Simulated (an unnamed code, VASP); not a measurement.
## Si4O7 in VASP and in the unnamed code

Contents of INCAR:

```
SYSTEM = Si4O7
ALGO     = Normal         ! electronic algorithm
EDIFF    = 1E-7           ! SCF threshold, eV
ENCUT    = 520            ! plane-wave cutoff, eV
GGA      = CA             ! functional
ISIF     = 2              ! what is computed and relaxed
ISMEAR   = 0              ! smearing method
LASPH    = .TRUE.         ! aspherical terms in the spheres
LCHARG   = .TRUE.         ! write CHGCAR
LELF     = .TRUE.         ! ELF
LREAL    = .FALSE.        ! projectors in reciprocal space
LVHAR    = .TRUE.       
LWAVE    = .FALSE.        ! write WAVECAR
NBANDS   = 40             ! bands
NELM     = 80             ! most SCF steps
PREC     = Accurate       ! precision mode
SIGMA    = 0.05           ! smearing width, eV
```

Contents of KPOINTS:

```
k-points
0
G
  6 6 6
  0 0 0
```

Contents of POSCAR:

```
Si4O7
1.0
    0.0000000000      4.1548619959     -2.6614337333
    0.0000000000     -4.1548619959     -2.6614337333
   -4.1548619959      0.0000000000      2.6614337333
Si O
4 7
Direct
    0.2500000000      0.7500000000      0.5000000000
    0.7500000000      0.2500000000      0.5000000000
    0.0000000000      0.0000000000      1.0000000000
    0.5000000000      0.5000000000      1.0000000000
    1.0000000000      0.3055647994      0.3055647994
    0.5555647994      0.7500000000      0.8055647994
    0.0555647994      0.2500000000      0.8055647994
    0.0000000000      0.6944352006      0.6944352006
    0.4149061050      0.1944352006      0.6093413056
    0.9444352006      0.7500000000      0.1944352006
    0.4444352006      0.2500000000      0.1944352006
```

Input for the unnamed code:

```yaml
crystal:
  lattice:
    - [0.0, 4.1548619959, -2.6614337333]
    - [0.0, -4.1548619959, -2.6614337333]
    - [-4.1548619959, 0.0, 2.6614337333]
  atoms:
    - { symbol: Si, position: [0.25, 0.75, 0.5] }
    - { symbol: Si, position: [0.75, 0.25, 0.5] }
    - { symbol: Si, position: [0.0, 0.0, 1.0] }
    - { symbol: Si, position: [0.5, 0.5, 1.0] }
    - { symbol: O, position: [1.0, 0.3055647994, 0.3055647994] }
    - { symbol: O, position: [0.5555647994, 0.75, 0.8055647994] }
    - { symbol: O, position: [0.0555647994, 0.25, 0.8055647994] }
    - { symbol: O, position: [0.0, 0.6944352006, 0.6944352006] }
    - { symbol: O, position: [0.414906105, 0.1944352006, 0.6093413056] }
    - { symbol: O, position: [0.9444352006, 0.75, 0.1944352006] }
    - { symbol: O, position: [0.4444352006, 0.25, 0.1944352006] }
basis:
  ecutwfc: 420
kpoints:
  mp_grid: { grid: [6, 6, 6] }
hamiltonian:
  xc: lda
  pseudopotentials: { kind: paw, paw: { folder: soft_1 } }
scf:
  occupations: { method: gaussian, width: 0.05 }
output:
  forces: true
  stress: true
  eigenvalues: true
  write_density: true
  write_potential: true
  elf: true
  volumetric_format: npy
```

Change from the starting cell: O vacancy; atom 9 moved 0.000 of the way to it and -0.500 Å across, host rigid.

Alike in both runs: task single point; functional LDA; k mesh 6 × 6 × 6; occupations gaussian, width 0.05 eV; no spin polarisation.

|  | VASP | unnamed code |
| --- | --- | --- |
| version | VASP 6.6.1 | unnamed code |
| potentials or method | VASP PAW LDA potentials, release 64 (Si, O), cutoff 520 eV | scalar-relativistic, plane waves, PAW |
| valence electrons in the cell | 58 | 58 |

The unnamed code gave:

- gap on the k mesh at the Fermi level (eV): 1.95
- least direct gap on the mesh (eV): 2.28
- pressure (GPa): -0.7
- traceless stress, the component that is largest in VASP (GPa): 3.77
- rms of the force components (eV/Å): 1.350

Q: What did VASP give for the same quantities?

A: gap on the k mesh at the Fermi level (eV): 1.95; least direct gap on the mesh (eV): 2.28; pressure (GPa): 0.3; traceless stress, the component that is largest in VASP (GPa): 3.49; rms of the force components (eV/Å): 1.354.

LDA's correlation is that of Perdew and Zunger in VASP and of Perdew and Wang (1992) in the unnamed code. Atom by atom the forces differ by 0.022 eV/Å (rms over components).

Cost of the runs:

|  | VASP | unnamed code |
| --- | --- | --- |
| wall time | not given | 10 s |
| run on | 1 core | 4 threads |
| processor | Intel Xeon 6975P-C | Arm Neoverse V1 |
| launch command | `mpirun -np 1 vasp_std > vasp.out` | `dft run input.yaml --threads 4 --pin off --max-ram 8192MiB --backend cpu --events-out ev --progress --plain --runs-dir out` |

Each time is that of a single run on a host shared with other jobs, which can slow it. A run may also have computed things that aren't shown. The unnamed code was a development build. These times show the scale of the cost.
